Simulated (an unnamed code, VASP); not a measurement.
# Two plane-wave programs on P3N

```
P N
1.0
     6.01788    0.00000    0.00000
    -3.00894    5.21164    0.00000
     0.00000    0.00000    4.93292
P N
3 1
Direct
  0.79302 0.79302 0.82692
  0.20698 0.00000 0.82692
  0.00000 0.20698 0.82692
  0.00000 0.00000 0.09972
```

Alike in both runs: task relaxation of cell and atoms; functional PBE; k mesh 6 × 6 × 6; occupations gaussian, width 0.02 eV; no spin polarisation.

|  | VASP | unnamed code |
| --- | --- | --- |
| version | VASP 6.6.1 | unnamed code |
| potentials or method | VASP PAW PBE potentials, release 64 (P, N) | scalar-relativistic, plane waves, PAW |
| plane-wave cutoff (eV) | 600 | 420 |
| valence electrons in the cell | 20 | 20 |

VASP gave:

```
gap on the k mesh at the Fermi level, each at its own relaxed structure (eV)  : 3.31
relaxed volume (Å³/atom)                                                      : 38.57
relaxed length of the cell vector where the two differ most in proportion (Å) : 6.012
```

Question: Which values does the unnamed code return?

Answer: gap on the k mesh at the Fermi level, each at its own relaxed structure (eV): 3.31; relaxed volume (Å³/atom): 38.68; relaxed length of the cell vector where the two differ most in proportion (Å): 6.018.

Run times:

- unnamed code: 8 s of wall time on 1 thread of an Intel Xeon 6975P-C (Granite Rapids), started by `dft run input.yaml --threads 1 --pin off --max-ram 2560MiB --backend cpu --events-out ev --progress --plain --runs-dir out`.

Each time is that of a single run on a host shared with other jobs, which can slow it. The unnamed code's time covers its whole relaxation, of 2 steps. The unnamed code was a development build.
